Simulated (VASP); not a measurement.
# HfO2 in VASP: relaxation of the atoms with PBE+D3(BJ)

Aim: the relaxation of the atoms of HfO2 with PBE+D3(BJ).

All numbers are computed with VASP 6.6.1; they aren't measurements. Logs are shortened: lines on timing, memory, paths and dates and some standing lists are left out, and cuts for length are marked.

## 1. The cell of the first run

The cell holds a slab with vacuum, 3 atoms: a = 3.233 Å, b = 3.233 Å, c = 32.000 Å, α = 90.00°, β = 90.00°, γ = 120.00°.

## 2. Relaxation of the atoms, PBE+D3(BJ) (biaxial strain +0.040)

Contents of INCAR:

```
SYSTEM = HfO2
ALGO = Normal
DIPOL = 0.5 0.5 0.500
EDIFF = 1E-7
EDIFFG = -0.01
ENCUT = 520
GGA = PE
GGA_COMPAT = .False.
IBRION = 2
IDIPOL = 3
ISIF = 2
ISMEAR = 0
IVDW = 12
LASPH = .True.
LCHARG = .False.
LDIPOL = .True.
LREAL = .False.
LWAVE = .False.
NELM = 120
NELMDL = -8
NELMIN = 4
NSW = 60
PREC = Accurate
SIGMA = 0.02
```

Contents of KPOINTS:

```
k-points
0
Gamma
  12 12 1
  0 0 0
```

Contents of POSCAR:

```
HfO2
1.0
    3.2331402046      0.0000000000      0.0000000000
   -1.6165701023      2.7999815512      0.0000000000
    0.0000000000      0.0000000000     32.0000000000
Hf O
1 2
Direct
    0.0000000000      0.0000000000      0.5000000000
    0.3333333333      0.6666666667      0.5364265741
    0.3333333333      0.6666666667      0.4635734259
```

Potentials or basis: VASP PAW PBE potentials, release 64 (Hf_pv, O).

The run is started by

```console
$ cat potpaw_PBE.64/Hf_pv/POTCAR potpaw_PBE.64/O/POTCAR > POTCAR
$ mpirun -np 1 vasp_std > vasp.out
```

OUTCAR:

```text
SYSTEM = HfO2
   EDIFF = 1E-7
   EDIFFG = -0.01
   ENCUT = 520
   GGA = PE
   IBRION = 2
   ISIF = 2
   ISMEAR = 0
   IVDW = 12
   LASPH = .True.
   LREAL = .False.
   NELM = 120
   NELMDL = -8
   NELMIN = 4
   NSW = 60
   PREC = Accurate
 IVDW          = 12

 ion  position               nearest neighbor table
   1  0.000  0.000  0.500-   2 2.20   3 2.20   2 2.20   3 2.20   2 2.20   3 2.20
   2  0.333  0.667  0.536-   1 2.20   1 2.20   1 2.20
   3  0.333  0.667  0.464-   1 2.20   1 2.20   1 2.20

  LATTYP: Found a hexagonal cell.
 ALAT       =     3.2331402046
 C/A-ratio  =     9.8974983994

  Lattice vectors:

 A1 = (   3.2331402046,   0.0000000000,   0.0000000000)
 A2 = (  -1.6165701023,   2.7999815512,   0.0000000000)
 A3 = (   0.0000000000,   0.0000000000,  32.0000000000)

Analysis of symmetry for initial positions (statically):
=====================================================================
 Subroutine PRICEL returns:
 Original cell was already a primitive cell.

 Routine SETGRP: Setting up the symmetry group for a
 hexagonal supercell.

 Subroutine GETGRP returns: Found 12 space group operations
 (whereof 12 operations were pure point group operations)
 out of a pool of 24 trial point group operations.

The static configuration has the point symmetry D_3h.

Analysis of symmetry for dynamics (positions and initial velocities):
=====================================================================
 Subroutine PRICEL returns:
 Original cell was already a primitive cell.

 Routine SETGRP: Setting up the symmetry group for a
 hexagonal supercell.

 Subroutine GETGRP returns: Found 12 space group operations
 (whereof 12 operations were pure point group operations)
 out of a pool of 24 trial point group operations.

The dynamic configuration has the point symmetry D_3h.

 Subroutine INISYM returns: Found 12 space group operations
 (whereof 12 operations are pure point group operations),
 and found     1 'primitive' translations

----------------------------------------------------------------------------------------

                                     Primitive cell

  volume of cell :     289.6875

  direct lattice vectors                    reciprocal lattice vectors
     3.233140205  0.000000000  0.000000000     0.309296825  0.178572605  0.000000000
    -1.616570102  2.799981551  0.000000000     0.000000000  0.357145210  0.000000000
     0.000000000  0.000000000 32.000000000     0.000000000  0.000000000  0.031250000

  length of vectors
     3.233140205  3.233140205 32.000000000     0.357145210  0.357145210  0.031250000

  position of ions in fractional coordinates (direct lattice)
     0.000000000  0.000000000  0.500000000
     0.333333333  0.666666667  0.536426574
     0.333333333  0.666666667  0.463573426

  ion indices of the primitive-cell ions
   primitive index   ion index
                 1           1
                 2           2
                 3           3

----------------------------------------------------------------------------------------

 KPOINTS: k-points

Automatic generation of k-mesh.
 Grid dimensions read from file:
 generate k-points for:   12   12    1

 Generating k-lattice:

  Cartesian coordinates                     Fractional coordinates (reciprocal lattice)
     0.025774735  0.014881050  0.000000000     0.083333333  0.000000000  0.000000000
     0.000000000  0.029762101  0.000000000     0.000000000  0.083333333  0.000000000
     0.000000000  0.000000000  0.031250000     0.000000000  0.000000000  1.000000000

  Length of vectors
     0.029762101  0.029762101  0.031250000

  Shift w.r.t. Gamma in fractional coordinates (k-lattice)
     0.000000000  0.000000000  0.000000000

 Subroutine IBZKPT returns following result:
 ===========================================

 Found     19 irreducible k-points:

 Following reciprocal coordinates:
            Coordinates               Weight
  0.000000  0.000000  0.000000      1.000000
  0.083333  0.000000  0.000000      6.000000
  0.166667  0.000000  0.000000      6.000000
  0.250000  0.000000  0.000000      6.000000
  0.333333  0.000000  0.000000      6.000000
  0.416667  0.000000  0.000000      6.000000
[... 11 lines left out ...]
  0.333333  0.250000  0.000000     12.000000
  0.333333  0.333333  0.000000      2.000000
   k-points           NKPTS =     19   k-points in BZ     NKDIM =     19   number of bands    NBANDS=     15
   number of dos      NEDOS =    301   number of ions     NIONS =      3
   total plane-waves  NPLWV = 138240
   dimension x,y,z NGX =    24 NGY =   24 NGZ =  240
   dimension x,y,z NGXF=    48 NGYF=   48 NGZF=  480
   ions per type =               1   2
   NGX,Y,Z   is equivalent  to a cutoff of  12.34, 12.34, 12.47 a.u.
   NGXF,Y,Z  is equivalent  to a cutoff of  24.68, 24.68, 24.94 a.u.
 SYSTEM =  HfO2
   PREC   = accura    normal or accurate (medium, high low for compatibility)
   ISTART =      0    job   : 0-new  1-cont  2-samecut
   ICHARG =      2    charge: 1-file 2-atom 10-const
   ISPIN  =      1    spin polarized calculation?
   LNONCOLLINEAR =      F non collinear calculations
   LSORBIT =      F    spin-orbit coupling
   LASPH  =      T    aspherical Exc in radial PAW
   ENCUT  =  520.0 eV  38.22 Ry    6.18 a.u.   6.01  6.01 59.50*2*pi/ulx,y,z
   NELM   =    120;   NELMIN=  4; NELMDL= -8     # of ELM steps
   EDIFF  = 0.1E-06   stopping-criterion for ELM
   LREAL  =      F    real-space projection
   EDIFFG = -.1E-01   stopping-criterion for IOM
   NSW    =     60    number of steps for IOM
   IBRION =      2    ionic relax: 0-MD 1-quasi-New 2-CG
   NFREE  =      1    steps in history (QN), initial steepest desc. (CG)
   ISIF   =      2    stress and relaxation
   ISYM   =      2    0-nonsym 1-usesym 2-fastsym
   POTIM  = 0.5000    time-step for ionic-motion
   TEBEG  =    0.0;   TEEND  =   0.0 temperature during run
   PSTRESS=    0.0 pullay stress
   NELECT =      22.0000    total number of electrons
   NUPDOWN=      -1.0000    fix difference up-down
   EMIN   =  10.00;   EMAX   =-10.00  energy-range for DOS
   EFERMI =   0.00;   METHOD = LEGACY
   ISMEAR =     0;   SIGMA  =   0.02  broadening in eV -4-tet -1-fermi 0-gaus
   EFERMI_NEDOS =   21; number of points for ismear=-14 and -15
   IALGO  =     38    algorithm
   IMIX   =      4    mixing-type and parameters
     AMIX     =   0.40;   BMIX     =  1.00
     AMIX_MAG =   1.60;   BMIX_MAG =  1.00
  volume/ion in A,a.u.               =      96.56       651.64
  Fermi-wavevector in a.u.,A,eV,Ry     =   0.693275  1.310101  6.539380  0.480631
  Thomas-Fermi vector in A             =   1.775443
   LORBIT       =      0    0 simple, 1 ext, 2 COOP (PROOUT), +10 PAW based schemes
   GGA     = PE    functional components
   LHFCALC =     F    Hartree Fock is set to
   AEXX    =    0.0000 exact exchange contribution
   IVDW    =    12    specifies the selected vdW correction
   LEPSILON=     F    determine dielectric tensor
   LRPA    =     F    only Hartree local field effects (RPA)
 conjugate gradient relaxation of ions
 non-spin polarized calculation
 Gauss-broadening in eV      SIGMA  =   0.02
  energy-cutoff  :      520.00
  volume of cell :      289.69
 maximum number of plane-waves:      7896
   NGX = 13   NGY = 13   NGZ =119

--------------------------------------- Ionic step        1  -------------------------------------------

 number of electron      22.0000011 magnetization

 Free energy of the ion-electron system (eV)
  ---------------------------------------------------
  ext. energy  EPLUGINS =         0.00000000
  ---------------------------------------------------
  free energy    TOTEN  =       -27.93843284 eV

  energy without entropy =      -27.93843284  energy(sigma->0) =      -27.93843284

------------------------ aborting loop because EDIFF is reached ----------------------------------------

 Edisp (eV)   -0.31493

 E8    (eV) :    -0.1430

  FORCE on cell =-STRESS in cart. coord.  units (eV):
  Direction    XX          YY          ZZ          XY          YZ          ZX
  --------------------------------------------------------------------------------------
  -------------------------------------------------------------------------------------
  Total      -5.38828    -5.38828    -1.27316     0.00000     0.00000     0.00000
  in kB     -29.80103   -29.80103    -7.04146     0.00000     0.00000     0.00000
  external pressure =      -22.21 kB  Pullay stress =        0.00 kB
[... 59 lines left out ...]
  FREE ENERGIE OF THE ION-ELECTRON SYSTEM (eV)
  ---------------------------------------------------
  free  energy   TOTEN  =       -28.2631736815 eV

  energy  without entropy=      -28.2631736815  energy(sigma->0) =      -28.26317368

 dipolmoment           0.000000      0.000000      0.000000 electrons x Angstroem

--------------------------------------- Ionic step        3  -------------------------------------------

 number of electron      22.0000005 magnetization

 dipolmoment           0.000000      0.000000     -0.000000 electrons x Angstroem

 Free energy of the ion-electron system (eV)
  ---------------------------------------------------
  ext. energy  EPLUGINS =         0.00000000
  ---------------------------------------------------
  free energy    TOTEN  =       -27.94833147 eV

  energy without entropy =      -27.94833147  energy(sigma->0) =      -27.94833147

 E-fermi :  -6.2396     XC(G=0):  -1.8074

 val. band max:       -6.3570318439   @ k =   0.1667   0.1667   0.0000
 cond. band min:      -4.6564421544   @ k =   0.3333   0.3333   0.0000
 fundamental gap:      1.7005896895
 Fermi energy:        -6.2395969599

 k-point     1 :       0.0000    0.0000    0.0000
  band No.  band energies     occupation
      1     -36.8504      2.00000
      2     -36.5874      2.00000
      3     -36.5874      2.00000
      4     -24.1608      2.00000
      5     -22.2627      2.00000
      6     -10.6807      2.00000
      7      -9.7169      2.00000
      8      -9.7169      2.00000
      9      -8.3544      2.00000
     10      -8.3544      2.00000
     11      -6.5252      2.00000
     12      -3.3746      0.00000
     13      -1.7535      0.00000
     14      -0.7217      0.00000
     15      -0.7217      0.00000
[... 309 lines left out ...]
      1     -37.1253      2.00000
      2     -36.9574      2.00000
      3     -36.6788      2.00000
      4     -23.0858      2.00000
      5     -22.6840      2.00000
      6     -10.5515      2.00000
      7      -9.9249      2.00000
      8      -9.2867      2.00000
      9      -9.2112      2.00000
     10      -8.0363      2.00000
     11      -6.5087      2.00000
     12      -4.6564      0.00000
     13      -2.2029      0.00000
     14       0.0179      0.00000
     15       1.2606      0.00000

------------------------ aborting loop because EDIFF is reached ----------------------------------------

 vacuum level on the upper side and lower side of the slab       (xc-potential included)        -0.008        -0.008

 Edisp (eV)   -0.31564

 E8    (eV) :    -0.1433

  FORCE on cell =-STRESS in cart. coord.  units (eV):
  Direction    XX          YY          ZZ          XY          YZ          ZX
  --------------------------------------------------------------------------------------
  -------------------------------------------------------------------------------------
  Total      -5.24562    -5.24562    -0.04955     0.00000     0.00000     0.00000
  in kB     -29.01201   -29.01201    -0.27402     0.00000     0.00000     0.00000
  external pressure =      -19.43 kB  Pullay stress =        0.00 kB
[... 18 lines left out ...]
  FREE ENERGIE OF THE ION-ELECTRON SYSTEM (eV)
  ---------------------------------------------------
  free  energy   TOTEN  =       -28.2639716791 eV

  energy  without entropy=      -28.2639716791  energy(sigma->0) =      -28.26397168

 reached required accuracy - stopping structural energy minimisation

 vacuum level on the upper side and lower side of the slab         1.408         1.408
```

Run time: 18 min. Hardware: 1 thread of Intel Xeon 8259CL, shared host; peak memory 0.44 GiB.

What came out:

```yaml
Free_energy: -28.2640 eV
Energy_gained_by_relaxing: 3.5 meV/atom
Ionic_steps: 3
Band_gap_on_the_k_mesh: 1.70 eV (least direct gap 1.80 eV)
Dispersion_energy_per_atom: -0.105 eV
```

The path:
| step | energy change (eV) | largest force (eV/Å) | pressure (GPa) |
| --- | --- | --- | --- |
| 1 | 0.0000 | 0.5252 | -2.22 |
| 2 | -0.0098 | 0.1487 | -1.87 |
| 3 | -0.0106 | 0.0002 | -1.94 |

Final structure:
```
CELL_PARAMETERS angstrom
3.23314 0.00000 0.00000
-1.61657 2.79998 0.00000
0.00000 0.00000 32.00000
ATOMIC_POSITIONS crystal
Hf 0.00000 0.00000 0.50000
O 0.33333 0.66667 0.53580
O 0.33333 0.66667 0.46420
```

Caveat: the cell differs from its parent crystal (biaxial strain +0.040); spin-orbit coupling is left out, which moves the levels of the heavy elements.
